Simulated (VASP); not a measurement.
A run of VASP 6.6.1:

INCAR

```
ALGO = Normal ; EDIFF = 1E-6
ENCUT = 600 ; GGA = PS
GGA_COMPAT = False ; ISIF = 2
ISMEAR = 0 ; LASPH = True
LCHARG = False ; LREAL = False
LWAVE = False ; NBANDS = 60
NELM = 120 ; PREC = Accurate
SIGMA = 0.05
```

Contents of KPOINTS:

```
k-points
0
Gamma
  4 4 4
```

POSCAR

```
CaF2
1.0
    5.4207639070      0.0000000000      0.0000000000
    0.0000000000     -5.4207639070      0.0000000000
    0.0000000000      0.0000000000     -5.4207639070
Ca F
4 8
Direct
    0.0000000000      0.0000000000      0.0000000000
    0.5000000000      0.5000000000      0.0000000000
    0.5000000000      0.0000000000      0.5000000000
    0.0000000000      0.5000000000      0.5000000000
    0.2910898980      0.2089101020      0.2500000000
    0.7500000000      0.7500000000      0.2500000000
    0.7500000000      0.2500000000      0.7500000000
    0.2500000000      0.7500000000      0.7500000000
    0.7500000000      0.7500000000      0.7500000000
    0.2500000000      0.2500000000      0.7500000000
    0.2500000000      0.7500000000      0.2500000000
    0.7500000000      0.2500000000      0.2500000000
```

Potentials or basis: VASP PAW PBE potentials, release 64 (Ca_sv, F).

Run with:

```bash
$ cat potpaw_PBE.64/Ca_sv/POTCAR potpaw_PBE.64/F/POTCAR > POTCAR
$ mpirun -np 1 vasp_std > vasp.out
```

Hardware: 1 thread of Intel Xeon 8259CL, with other jobs on the host.

Question: Estimate the wall time of this run.

Answer: Wall time 10 min on 1 thread of Intel Xeon 8259CL, on a shared host, peak memory 0.43 GiB. Counts: scf iterations 15, k points 24.
